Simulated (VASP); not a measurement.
# AgO in VASP: a series of runs

Runs on AgO. Level: PBEsol. Tasks: single point.

Program: VASP 6.6.1. These are calculated values, not measurements. Logs are shortened: lines on timing, memory, paths and dates and some standing lists are left out, and cuts for length are marked.

## Step 1: The cell of the first run

Symmetry: F-43m, No. 216, cubic system. The conventional cell has a = 4.805 Å, b = 4.805 Å, c = 4.805 Å, α = 90.00°, β = 90.00°, γ = 90.00°. Ag (site symmetry -43m) has 4 O at 2.08 Å within 2.8 Å. Within 2.8 Å of O (site symmetry -43m) lie 4 Ag at 2.08 Å.

## Step 2: Single point, PBEsol (strained and its atoms moved)

The input, INCAR:

```
ALGO = Normal
EDIFF = 1E-6
ENCUT = 520
GGA = PS
ISIF = 2
ISMEAR = 0
LASPH = True
LCHARG = False
LREAL = False
LWAVE = False
NBANDS = 16
NELM = 60
PREC = Accurate
SIGMA = 0.1
```

The input, KPOINTS:

```
k-points
0
Gamma
  16 16 16
```

The input, POSCAR:

```
AgO
1.0
    0.0000000000      2.4024134400      2.4024134400
    2.4024134400      0.0000000000      2.4024134400
    2.4024134400      2.4024134400      0.0000000000
Ag O
1 1
Direct
    0.0000000000      0.0000000000      0.0000000000
    0.7500000000      0.7500000000      0.7500000000
```

Potentials or basis: VASP PAW PBE potentials, release 64 (Ag, O).

Run with:

```console
> cat potpaw_PBE.64/Ag/POTCAR potpaw_PBE.64/O/POTCAR > POTCAR
> mpirun -np 1 vasp_std > vasp.out
```

OUTCAR:

```text
EDIFF = 1E-6
   ENCUT = 520
   GGA = PS
   ISIF = 2
   ISMEAR = 0
   LASPH = True
   LREAL = False
   NELM = 60
   PREC = Accurate

 ion  position               nearest neighbor table
   1  0.000  0.000  0.000-   2 2.08   2 2.08   2 2.08   2 2.08
   2  0.750  0.750  0.750-   1 2.08   1 2.08   1 2.08   1 2.08

  LATTYP: Found a face centered cubic cell.
 ALAT       =     4.8048268800

  Lattice vectors:

 A1 = (   0.0000000000,   2.4024134400,   2.4024134400)
 A2 = (   2.4024134400,   0.0000000000,   2.4024134400)
 A3 = (   2.4024134400,   2.4024134400,   0.0000000000)

Analysis of symmetry for initial positions (statically):
=====================================================================
 Subroutine PRICEL returns:
 Original cell was already a primitive cell.

 Routine SETGRP: Setting up the symmetry group for a
 face centered cubic supercell.

 Subroutine GETGRP returns: Found 24 space group operations
 (whereof 24 operations were pure point group operations)
 out of a pool of 48 trial point group operations.

The static configuration has the point symmetry T_d .

Analysis of symmetry for dynamics (positions and initial velocities):
=====================================================================
 Subroutine PRICEL returns:
 Original cell was already a primitive cell.

 Routine SETGRP: Setting up the symmetry group for a
 face centered cubic supercell.

 Subroutine GETGRP returns: Found 24 space group operations
 (whereof 24 operations were pure point group operations)
 out of a pool of 48 trial point group operations.

The dynamic configuration has the point symmetry T_d .

 Subroutine INISYM returns: Found 24 space group operations
 (whereof 24 operations are pure point group operations),
 and found     1 'primitive' translations

----------------------------------------------------------------------------------------

                                     Primitive cell

  volume of cell :      27.7315

  direct lattice vectors                    reciprocal lattice vectors
     0.000000000  2.402413440  2.402413440    -0.208124044  0.208124044  0.208124044
     2.402413440  0.000000000  2.402413440     0.208124044 -0.208124044  0.208124044
     2.402413440  2.402413440  0.000000000     0.208124044  0.208124044 -0.208124044

  length of vectors
     3.397525669  3.397525669  3.397525669     0.360481418  0.360481418  0.360481418

  position of ions in fractional coordinates (direct lattice)
     0.000000000  0.000000000  0.000000000
     0.750000000  0.750000000  0.750000000

  ion indices of the primitive-cell ions
   primitive index   ion index
                 1           1
                 2           2

----------------------------------------------------------------------------------------

 KPOINTS: k-points

Automatic generation of k-mesh.
 Grid dimensions read from file:
 generate k-points for:   16   16   16

 Generating k-lattice:

  Cartesian coordinates                     Fractional coordinates (reciprocal lattice)
    -0.013007753  0.013007753  0.013007753     0.062500000  0.000000000  0.000000000
     0.013007753 -0.013007753  0.013007753     0.000000000  0.062500000  0.000000000
     0.013007753  0.013007753 -0.013007753     0.000000000  0.000000000  0.062500000

  Length of vectors
     0.022530089  0.022530089  0.022530089

  Shift w.r.t. Gamma in fractional coordinates (k-lattice)
     0.000000000  0.000000000  0.000000000

 Subroutine IBZKPT returns following result:
 ===========================================

 Found    145 irreducible k-points:

 Following reciprocal coordinates:
            Coordinates               Weight
  0.000000  0.000000  0.000000      1.000000
  0.062500  0.000000  0.000000      8.000000
  0.125000  0.000000  0.000000      8.000000
  0.187500  0.000000  0.000000      8.000000
  0.250000  0.000000  0.000000      8.000000
  0.312500  0.000000  0.000000      8.000000
[... 16 lines left out ...]
 -0.125000  0.062500  0.000000     24.000000
 -0.062500  0.062500  0.000000     12.000000
 [... further k-points ...]
   k-points           NKPTS =    145   k-points in BZ     NKDIM =    145   number of bands    NBANDS=     16
   number of dos      NEDOS =    301   number of ions     NIONS =      2
   total plane-waves  NPLWV =  21952
   dimension x,y,z NGX =    28 NGY =   28 NGZ =   28
   dimension x,y,z NGXF=    56 NGYF=   56 NGZF=   56
   ions per type =               1   1
   NGX,Y,Z   is equivalent  to a cutoff of  13.70, 13.70, 13.70 a.u.
   NGXF,Y,Z  is equivalent  to a cutoff of  27.40, 27.40, 27.40 a.u.
 SYSTEM =  unknown system
   PREC   = accura    normal or accurate (medium, high low for compatibility)
   ISTART =      0    job   : 0-new  1-cont  2-samecut
   ICHARG =      2    charge: 1-file 2-atom 10-const
   ISPIN  =      1    spin polarized calculation?
   LNONCOLLINEAR =      F non collinear calculations
   LSORBIT =      F    spin-orbit coupling
   LASPH  =      T    aspherical Exc in radial PAW
   ENCUT  =  520.0 eV  38.22 Ry    6.18 a.u.   6.32  6.32  6.32*2*pi/ulx,y,z
   NELM   =     60;   NELMIN=  2; NELMDL= -5     # of ELM steps
   EDIFF  = 0.1E-05   stopping-criterion for ELM
   LREAL  =      F    real-space projection
   EDIFFG = 0.1E-04   stopping-criterion for IOM
   NSW    =      0    number of steps for IOM
   IBRION =     -1    ionic relax: 0-MD 1-quasi-New 2-CG
   NFREE  =      0    steps in history (QN), initial steepest desc. (CG)
   ISIF   =      2    stress and relaxation
   ISYM   =      2    0-nonsym 1-usesym 2-fastsym
   POTIM  = 0.5000    time-step for ionic-motion
   TEBEG  =    0.0;   TEEND  =   0.0 temperature during run
   PSTRESS=    0.0 pullay stress
   NELECT =      17.0000    total number of electrons
   NUPDOWN=      -1.0000    fix difference up-down
   EMIN   =  10.00;   EMAX   =-10.00  energy-range for DOS
   EFERMI =   0.00;   METHOD = LEGACY
   ISMEAR =     0;   SIGMA  =   0.10  broadening in eV -4-tet -1-fermi 0-gaus
   EFERMI_NEDOS =   21; number of points for ismear=-14 and -15
   IALGO  =     38    algorithm
   IMIX   =      4    mixing-type and parameters
     AMIX     =   0.40;   BMIX     =  1.00
     AMIX_MAG =   1.60;   BMIX_MAG =  1.00
  volume/ion in A,a.u.               =      13.87        93.57
  Fermi-wavevector in a.u.,A,eV,Ry     =   1.390700  2.628042 26.314292  1.934046
  Thomas-Fermi vector in A             =   2.514610
   LORBIT       =      0    0 simple, 1 ext, 2 COOP (PROOUT), +10 PAW based schemes
   GGA     = PS    functional components
   LHFCALC =     F    Hartree Fock is set to
   AEXX    =    0.0000 exact exchange contribution
   IVDW    =     0    specifies the selected vdW correction
   LEPSILON=     F    determine dielectric tensor
   LRPA    =     F    only Hartree local field effects (RPA)
 non-spin polarized calculation
 Gauss-broadening in eV      SIGMA  =   0.10
  energy-cutoff  :      520.00
  volume of cell :       27.73
 maximum number of plane-waves:       758
 NGX is ok and might be reduce to    28
   NGX = 13   NGY = 13   NGZ = 13

 number of electron      16.9999996 magnetization

 Free energy of the ion-electron system (eV)
  ---------------------------------------------------
  ext. energy  EPLUGINS =         0.00000000
  ---------------------------------------------------
  free energy    TOTEN  =        -7.99480926 eV

  energy without entropy =       -7.98405757  energy(sigma->0) =       -7.98943342

 E-fermi :   4.9114     XC(G=0): -11.3300

 val. band max:        4.9073195937   @ k =   0.1250   0.0000   0.0000
 cond. band min:       4.9196034941   @ k =   0.4375   0.0000   0.0000
 fundamental gap:      0.0122839004
 Fermi energy:         4.9114237891

 k-point     1 :       0.0000    0.0000    0.0000
  band No.  band energies     occupation
      1     -13.5297      2.00000
      2      -1.2244      2.00000
      3      -1.2244      2.00000
      4      -1.2244      2.00000
      5       1.6150      2.00000
      6       1.6150      2.00000
[... 8 lines left out ...]
     15      24.5872      0.00000
     16      24.5872      0.00000

 k-point     2 :       0.0625    0.0000    0.0000
  band No.  band energies     occupation
      1     -13.5151      2.00000
      2      -1.2385      2.00000
      3      -1.2047      2.00000
      4      -1.2047      2.00000
      5       1.6085      2.00000
      6       1.6085      2.00000
[... 8 lines left out ...]
     15      24.4249      0.00000
     16      24.4249      0.00000

 k-point     3 :       0.1250    0.0000    0.0000
  band No.  band energies     occupation
      1     -13.4733      2.00000
      2      -1.2652      2.00000
      3      -1.1497      2.00000
      4      -1.1497      2.00000
      5       1.5945      2.00000
      6       1.5945      2.00000
[... 8 lines left out ...]
     15      24.0997      0.00000
     16      24.0997      0.00000

 k-point     4 :       0.1875    0.0000    0.0000
  band No.  band energies     occupation
      1     -13.4111      2.00000
      2      -1.2673      2.00000
      3      -1.0703      2.00000
      4      -1.0703      2.00000
      5       1.5867      2.00000
      6       1.5867      2.00000
[... 8 lines left out ...]
     15      23.8701      0.00000
     16      23.8701      0.00000
[... 324 lines left out ...]
 k-point    22 :      -0.1875    0.0625    0.0000
  band No.  band energies     occupation
      1     -13.3772      2.00000
      2      -1.2655      2.00000
      3      -1.0398      2.00000
      4      -0.9993      2.00000
      5       1.5260      2.00000
      6       1.6453      2.00000
[... 8 lines left out ...]
     15      22.9914      0.00000
     16      24.8010      0.00000

 k-point    23 :      -0.1250    0.0625    0.0000
  band No.  band energies     occupation
      1     -13.4428      2.00000
      2      -1.2859      2.00000
      3      -1.1216      2.00000
      4      -1.0842      2.00000
      5       1.5436      2.00000
      6       1.6291      2.00000
[... 8 lines left out ...]
     15      23.2253      0.00000
     16      24.9480      0.00000

 k-point    24 :      -0.0625    0.0625    0.0000
  band No.  band energies     occupation
      1     -13.4913      2.00000
      2      -1.2644      2.00000
      3      -1.1806      2.00000
      4      -1.1575      2.00000
      5       1.5767      2.00000
      6       1.6216      2.00000
[... 8 lines left out ...]
     15      23.7762      0.00000
     16      24.9410      0.00000

 [... further k-points ...]

------------------------ aborting loop because EDIFF is reached ----------------------------------------

  FORCE on cell =-STRESS in cart. coord.  units (eV):
  Direction    XX          YY          ZZ          XY          YZ          ZX
  --------------------------------------------------------------------------------------
  -------------------------------------------------------------------------------------
  Total        2.0507775      2.0507775      2.0507775      0.0000000      0.0000000     -0.0000000
  in kB      118.4829552    118.4829552    118.4829552      0.0000000      0.0000000     -0.0000000
  external PRESSURE =     118.4829552 kB  Pullay stress =       0.0000000 kB

 VOLUME and BASIS-vectors are now :
 -----------------------------------------------------------------------------
  energy-cutoff  :      520.00
  volume of cell :       27.73
      direct lattice vectors                 reciprocal lattice vectors
     0.000000000  2.402413440  2.402413440    -0.208124044  0.208124044  0.208124044
     2.402413440  0.000000000  2.402413440     0.208124044 -0.208124044  0.208124044
     2.402413440  2.402413440  0.000000000     0.208124044  0.208124044 -0.208124044

 POSITION                                       TOTAL-FORCE (eV/Angst)
 -----------------------------------------------------------------------------------
      0.00000      0.00000      0.00000        -0.000000     -0.000000     -0.000000
      3.60362      3.60362      3.60362         0.000000      0.000000      0.000000
 -----------------------------------------------------------------------------------
    total drift:                               -0.000000     -0.000000     -0.000000

  FREE ENERGIE OF THE ION-ELECTRON SYSTEM (eV)
  ---------------------------------------------------
  free  energy   TOTEN  =        -7.9948092617 eV

  energy  without entropy=       -7.9840575746  energy(sigma->0) =       -7.98943342
```

Wall time 48 s (1 thread of Intel Xeon 6975P-C, shared host); peak memory 0.21 GiB.

What came out:

- Free energy: -7.9948 eV
- Pressure: 11.8 GPa

Caveat: the cell differs from its parent crystal (strained and its atoms moved); the PAW data sets were made with another functional, which shifts forces and pressure a little; an odd number of electrons without spin polarisation forces a metal; a magnetic or distorted state may lie lower.

## Step 3: Single point, PBEsol (strained)

The input, INCAR:

```
SYSTEM = AgO
PREC = Accurate
ENCUT = 520
EDIFF = 1E-6
ISMEAR = 0
SIGMA = 0.1
LREAL = .FALSE.
LASPH = .TRUE.
NELM = 60
ALGO = Normal
ISIF = 2
LWAVE = .FALSE.
LCHARG = .FALSE.
GGA = PS
NBANDS = 16
```

The input, KPOINTS:

```
Automatic mesh
0
G
  16 16 16
  0 0 0
```

The input, POSCAR:

```
AgO
1.0
    0.0000000000      2.4172467200      2.4172467200
    2.4172467200      0.0000000000      2.4172467200
    2.4172467200      2.4172467200      0.0000000000
Ag O
1 1
Direct
    0.0000000000      0.0000000000      0.0000000000
    0.7500000000      0.7500000000      0.7500000000
```

Potentials or basis: VASP PAW PBE potentials, release 64 (Ag, O).

Run with:

```console
> cat potpaw_PBE.64/Ag/POTCAR potpaw_PBE.64/O/POTCAR > POTCAR
> mpirun -np 1 vasp_std > vasp.out
```

Run time: 51 s. Hardware: 1 thread of Intel Xeon 6975P-C, shared host; peak memory 0.21 GiB.

Results (log left out):

```yaml
Free_energy: -8.0289 eV
Pressure: 8.9 GPa
```

Levels at points of the mesh, in eV from the Fermi level:
```csv
k point,band 7,band 8,band 9,band 10,band 11,band 12
"(0.00, 0.00, 0.00)",0.20,0.90,0.90,0.90,14.00,14.00
"(0.50, 0.00, 0.00)",-2.82,-0.04,-0.04,5.41,6.91,13.90
"(0.50, 0.50, 0.00)",-1.86,-1.42,-1.42,5.99,9.05,11.45
```

Caveat: the cell differs from its parent crystal (strained); the PAW data sets were made with another functional, which shifts forces and pressure a little; an odd number of electrons without spin polarisation forces a metal; a magnetic or distorted state may lie lower.

## Step 4: Single point, PBEsol (shear of c along a, cell held: +1.5 %, then relaxed in part)

The input, INCAR:

```
SYSTEM = AgO
PREC     = Accurate       ! precision mode
ENCUT    = 520            ! plane-wave cutoff, eV
EDIFF    = 1E-7           ! SCF threshold, eV
ISMEAR   = 0              ! smearing method
SIGMA    = 0.1            ! smearing width, eV
LREAL    = .False.        ! projectors in reciprocal space
LASPH    = .True.         ! aspherical terms in the spheres
NELM     = 100            ! most SCF steps
ALGO     = Normal         ! electronic algorithm
ISIF     = 2              ! what is computed and relaxed
LWAVE    = .False.        ! write WAVECAR
LCHARG   = .False.        ! write CHGCAR
GGA      = PS             ! functional
NBANDS   = 25             ! bands
```

The input, KPOINTS:

```
Automatic mesh
0
Gamma
  12 12 8
  0 0 0
```

The input, POSCAR:

```
AgO
1.0
    2.4746679463      2.4746679463      0.0000000000
   -2.4746679463      2.4746679463      0.0000000000
    0.0524956346      0.0524956346      4.9493358926
Ag O
2 2
Direct
    0.0044943410      0.0000000000     -0.0001212617
    0.5044943410      0.5000000000      0.4998787383
    0.4955056590      0.0000000000      0.2501212617
   -0.0044943410      0.5000000000      0.7501212617
```

Run with:

```console
> cat potpaw_PBE.64/Ag/POTCAR potpaw_PBE.64/O/POTCAR > POTCAR
> mpirun -np 1 vasp_std > vasp.out
```

It took 4.4 min on 1 thread of AMD EPYC 9R45 (Zen 5), shared host; peak memory 0.48 GiB.

The run converged. Its results:

```yaml
Free_energy: -16.1678 eV
Pressure: -0.2 GPa
Band_gap_on_the_k_mesh: zero (band 17 reaches 4.55 eV, above the bottom of band 18 at 2.48 eV)
```

Forces on the atoms (eV/Å):
```
Ag   0.001  0.001  0.000
Ag   0.001  0.001  0.000
O   -0.001 -0.001  0.000
O   -0.001 -0.001  0.000
```

Stress tensor (GPa, compression positive):
```
-0.18  0.02  0.06
 0.02 -0.18  0.06
 0.06  0.06 -0.18
```

Levels at points of the mesh, in eV from the Fermi level:
```csv
k point,band 13,band 14,band 15,band 16,band 17,band 18,band 19,band 20,band 21,band 22
"(0.00, 0.00, 0.00)",-1.73,-1.29,-1.29,0.30,0.78,0.82,0.86,5.90,8.59,11.23
"(0.50, 0.00, 0.00)",-1.68,-1.68,-1.02,-1.02,0.12,0.12,4.99,4.99,9.48,9.48
"(0.00, 0.50, 0.00)",-1.68,-1.68,-1.02,-1.02,0.12,0.12,4.99,4.99,9.49,9.49
"(0.50, 0.50, 0.00)",-1.73,-1.73,-1.30,-1.30,-1.28,-1.28,5.90,5.90,8.59,8.59
"(0.00, 0.00, 0.50)",-0.44,-0.44,-0.06,-0.06,-0.06,-0.06,2.94,2.94,11.25,11.25
"(0.50, 0.00, 0.50)",-2.69,-2.63,-0.10,-0.05,0.00,0.05,5.30,5.30,6.71,6.81
"(0.00, 0.50, 0.50)",-2.65,-2.65,-0.07,-0.07,0.02,0.02,5.30,5.30,6.76,6.76
"(0.50, 0.50, 0.50)",-2.30,-2.30,-2.26,-2.26,-0.62,-0.62,7.50,7.50,8.61,8.61
```

Caveat: the cell differs from its parent crystal (shear of c along a, cell held: +1.5 %, then relaxed in part); the PAW data sets were made with another functional, which shifts forces and pressure a little.

(Part 1 of 2 ends here.)
